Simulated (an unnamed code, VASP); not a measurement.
**One calculation of WS2, two programs**

```
CELL_PARAMETERS angstrom
3.24170 0.00000 0.00000
-1.62085 2.80739 0.00000
0.00000 0.00000 19.72960
ATOMIC_POSITIONS crystal
W 0.66667 0.33333 0.33266
W 0.33333 0.66667 0.66599
W 0.00000 0.00000 0.99932
S 0.33333 0.66667 0.25489
S 0.66667 0.33333 0.07709
S 0.00000 0.00000 0.58822
S 0.33333 0.66667 0.41042
S 0.66667 0.33333 0.92155
S 0.00000 0.00000 0.74376
```

Alike in both runs: task single point; functional PBEsol; k mesh 12 × 12 × 2; occupations gaussian, width 0.02 eV; no spin polarisation.

```csv
,VASP,unnamed code
version,VASP 6.6.1,unnamed code
potentials or method,"VASP PAW PBE potentials, release 64 (W_sv, S)","scalar-relativistic, plane waves, PAW"
plane-wave cutoff (eV),520,420
valence electrons in the cell,78,78
```

|  | VASP | unnamed code | unnamed code less VASP |
| --- | --- | --- | --- |
| gap on the k mesh at the Fermi level (eV) | 0.85 | 0.84 | -0.017 |
| least direct gap on the mesh (eV) | 1.55 | 1.54 | -0.004 |
| pressure (GPa) | -5.1 | -5.2 | -0.08 |
| traceless stress, the component that is largest in VASP (GPa) | 4.85 | 4.83 | -0.016 |
| rms of the force components (eV/Å) | 0.009 | 0.000 | -0.0092 |

VASP's potentials were made for PBE, not for PBEsol. Atom by atom the forces differ by 0.009 eV/Å (rms over components).

Neither program's run includes spin-orbit coupling.

Run times:

|  | VASP | unnamed code |
| --- | --- | --- |
| wall time | not given | 75 s |
| run on | 1 core | 1 thread |
| processor | Intel Xeon 6975P-C (Granite Rapids) | Intel Xeon Platinum 8488C (Sapphire Rapids) |
| launch command | `mpirun -np 1 vasp_std > vasp.out` | `dft run input.yaml --threads 1 --pin off --max-ram 2560MiB --backend cpu --events-out ev --progress --plain --runs-dir out` |

Each run was timed once on a host shared with other jobs, which can slow it. A run may also have computed things that aren't shown. The unnamed code was a development build.
